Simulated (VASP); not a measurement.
Set up this calculation in VASP 6.6.1, as the native input.

```yaml
Task: single point
Functional: r2SCAN
Potentials_or_basis: VASP PAW PBE potentials, release 64 (Yb)
Cutoff: 520 eV
k_mesh: 9 × 9 × 3
Occupations: fermi-dirac, width 0.1 eV
Spin: no spin polarisation
Dipole_correction: no
Further_INCAR_settings: ALGO = Normal; EDIFF = 1e-07; NBANDS = 56
```

Yb:

```xyz
4
Lattice="3.6778 0.0000 0.0000 -1.8389 3.1851 0.0000 0.0000 0.0000 12.0743" Properties=species:S:1:pos:R:3 pbc="T T T"
Yb    0.0000    0.0000    0.0000
Yb   -1.8389    3.1851    6.0372
Yb    0.0000    2.1234    3.0186
Yb    1.8389    1.0617    9.0558
```

This isn't the form of Yb at room conditions, which is fcc.

These files were run (other wordings do the same):

POSCAR

```
Yb
1.0
    3.6777790689      0.0000000000      0.0000000000
   -1.8388895344      3.1850501032      0.0000000000
    0.0000000000      0.0000000000     12.0743456148
Yb
4
Direct
    0.0000000000      0.0000000000      0.0000000000
    0.0000000000      1.0000000000      0.5000000000
    0.3333333333      0.6666666667      0.2500000000
    0.6666666667      0.3333333333      0.7500000000
```

INCAR.step1

```
  PREC = Accurate
  ENCUT = 520
  ISMEAR = -1
  SIGMA = 0.1
  LREAL = F
  LASPH = T
  NELM = 100
  NBANDS = 56
  GGA = PE
  ALGO = Normal
  EDIFF = 1E-4
  LWAVE = T
  LCHARG = F
```

INCAR.step2

```
  PREC = Accurate
  ENCUT = 520
  EDIFF = 1E-7
  ISMEAR = -1
  SIGMA = 0.1
  LREAL = F
  LASPH = T
  NELM = 100
  ALGO = Normal
  ISIF = 2
  LWAVE = F
  LCHARG = T
  METAGGA = R2SCAN
  LMIXTAU = T
  LELF = T
  LVHAR = T
  NBANDS = 56
  ISTART = 1
```

KPOINTS

```
regular mesh
0
Gamma
  9 9 3
```

Potentials or basis: VASP PAW PBE potentials, release 64 (Yb).

The run is started by

```sh
$ cat potpaw_PBE.64/Yb/POTCAR > POTCAR
$ cp INCAR.step1 INCAR
$ mpirun -np 1 vasp_std > vasp.out
$ cp INCAR.step2 INCAR
$ mpirun -np 1 vasp_std > vasp.out
```

It gave:

The pressure is -0.3 GPa and the band gap on the k mesh is zero (bands 48 and 49 overlap by 0.19 eV).

Caveat: the PAW data sets were made with another functional, which shifts forces and pressure a little; spin-orbit coupling is left out, which moves the levels of the heavy elements.

Wall time 53 min on 1 thread of Intel(R) Xeon(R) Platinum 8488C (Sapphire Rapids) (shared host), peak memory 0.38 GiB.
